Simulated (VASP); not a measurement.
Input of a VASP 6.6.1 run:

The input INCAR:

```
PREC = Accurate
ENCUT = 520
EDIFF = 1E-6
ISMEAR = 0
SIGMA = 0.02
LREAL = False
LASPH = True
NELM = 120
ALGO = Normal
ISIF = 2
LWAVE = False
LCHARG = False
LDIPOL = True
IDIPOL = 3
DIPOL = 0.5 0.5 0.499
GGA = PE
IVDW = 12
NBANDS = 20
GGA_COMPAT = False
NELMDL = -8
```

KPOINTS

```
Automatic mesh
0
Gamma
  12 12 1
```

Contents of POSCAR:

```
BH2N
1.0
    2.5834822208      0.0000000000      0.0000000000
   -1.2917411104      2.2373612334      0.0000000000
    0.0000000000      0.0000000000     43.5918000640
B N H
2 2 4
Direct
    0.3333333333      0.6666666667      0.4513899185
    0.3333333333      0.6666666667      0.5566936337
    0.6666666667      0.3333333333      0.4396323782
    0.0000000000      0.0000000000      0.5447186998
    0.3333333333      0.6666666667      0.4789501804
    0.6666666667      0.3333333333      0.4159104706
    0.3333333333      0.6666666667      0.5841590197
    0.0000000000      0.0000000000      0.5210431177
```

Potentials or basis: VASP PAW PBE potentials, release 64 (B, N, H).

Command:

```sh
$ cat potpaw_PBE.64/B/POTCAR potpaw_PBE.64/N/POTCAR potpaw_PBE.64/H/POTCAR > POTCAR
$ mpirun -np 1 vasp_std > vasp.out
```

**Question.** Estimate the largest force.

**Answer.** 0.020 eV/Å.

**Question.** Predict the dispersion energy per atom.

**Answer.** -0.081 eV.

**Question.** Estimate the band gap on the k mesh.

**Answer.** Zero (filled and empty bands touch).

Forces in eV/Å, atoms in the order of the input:
```
B    0.000  0.000  0.013
B    0.000  0.000  0.014
N    0.000  0.000  0.001
N    0.000  0.000 -0.010
H    0.000  0.000  0.009
H    0.000  0.000 -0.020
H    0.000  0.000  0.007
H    0.000  0.000 -0.014
```

The PBE+D3(BJ) single point behind this (8 atoms in its input) took 2.8 min on one MPI rank of Intel Xeon (Emerald Rapids). The host was shared with other jobs.
